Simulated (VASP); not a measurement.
Here is a VASP 6.6.1 calculation.

INCAR

```
PREC     = Accurate       # precision mode
ENCUT    = 520            # plane-wave cutoff, eV
EDIFF    = 1E-6           # SCF threshold, eV
ISMEAR   = -1             # smearing method
SIGMA    = 0.05           # smearing width, eV
LREAL    = Auto         
LASPH    = True           # aspherical terms in the spheres
NELM     = 120            # most SCF steps
ALGO     = Normal         # electronic algorithm
ISIF     = 2              # what is computed and relaxed
LWAVE    = False          # write WAVECAR
LCHARG   = False          # write CHGCAR
GGA      = PS             # functional
ISYM     = 0            
NBANDS   = 191            # bands
GGA_COMPAT= False
```

KPOINTS

```
Automatic mesh
0
Gamma
  1 1 1
  0.25 0.25 0.25
```

POSCAR

```
Sr3Zr4BiO12
1.0
    8.2600000000      0.0000000000      0.0000000000
    0.0000000000      8.2600000000      0.0000000000
    0.0000000000      0.0000000000      8.2600000000
Bi Sr Zr O
2 6 8 24
Direct
    0.0168580000      0.9575840000      0.9853400000
    0.4695240000      0.4508540000      0.5407020000
    0.0073580000      0.0006380000      0.4689820000
    0.9808750000      0.5086370000      0.0137210000
    0.9934450000      0.4831280000      0.5056400000
    0.5119810000      0.9775280000      0.9952870000
    0.5236650000      0.9981390000      0.4979070000
    0.4973240000      0.4983250000      0.0088220000
    0.2518110000      0.2438640000      0.2418580000
    0.2366740000      0.2407580000      0.7681380000
    0.2530280000      0.7467210000      0.2516810000
    0.2455130000      0.7445730000      0.7397990000
    0.7532500000      0.2530050000      0.2527190000
    0.7535850000      0.2502310000      0.7544470000
    0.7470440000      0.7492890000      0.2541710000
    0.7610160000      0.7513650000      0.7543940000
    0.3302390000      0.2347230000      0.0013320000
    0.2349510000      0.2952900000      0.5085260000
    0.2493260000      0.7956260000      0.9933580000
    0.2161770000      0.7168910000      0.4932890000
    0.7245270000      0.2938190000      0.0030890000
    0.7852240000      0.2148710000      0.5046730000
    0.7212990000      0.7029120000      0.9980240000
    0.7721360000      0.7978170000      0.4983310000
    0.0062610000      0.2508690000      0.2578940000
    0.9988760000      0.3057070000      0.7742570000
    0.0000440000      0.7948560000      0.2195180000
    0.9966370000      0.6658950000      0.7421190000
    0.5054720000      0.2859100000      0.3069450000
    0.4951900000      0.2328530000      0.6960010000
    0.4988130000      0.7431840000      0.2460510000
    0.4904290000      0.7886140000      0.7332250000
    0.2804770000      0.0044460000      0.3003600000
    0.1922080000      0.9997460000      0.7210560000
    0.2322170000      0.5043350000      0.2003920000
    0.3003140000      0.4974710000      0.7727130000
    0.7227090000      0.0064550000      0.2185520000
    0.7400890000      0.0058440000      0.7800830000
    0.7895490000      0.5070550000      0.2752370000
    0.6977840000      0.4984300000      0.7081560000
```

Potentials or basis: VASP PAW PBE potentials, release 64 (Bi_d, Sr_sv, Zr_sv, O).

The run is started by

```console
$ cat potpaw_PBE.64/Bi_d/POTCAR potpaw_PBE.64/Sr_sv/POTCAR potpaw_PBE.64/Zr_sv/POTCAR potpaw_PBE.64/O/POTCAR > POTCAR
$ mpirun -np 1 vasp_std > vasp.out
```

(1) Estimate the band gap on the k mesh.

(2) What does it give for the largest force?

## Answers

(1) 1.17 eV.

(2) 0.103 eV/Å.

Caveat: the PAW data sets were made with another functional, which shifts forces and pressure a little; spin-orbit coupling is left out, which moves the levels of the heavy elements.

The PBEsol single point behind this (40 atoms in its input) took 22 min of wall time on one MPI rank of virtual AMD Turin. The host was shared with other jobs, which can slow a run.
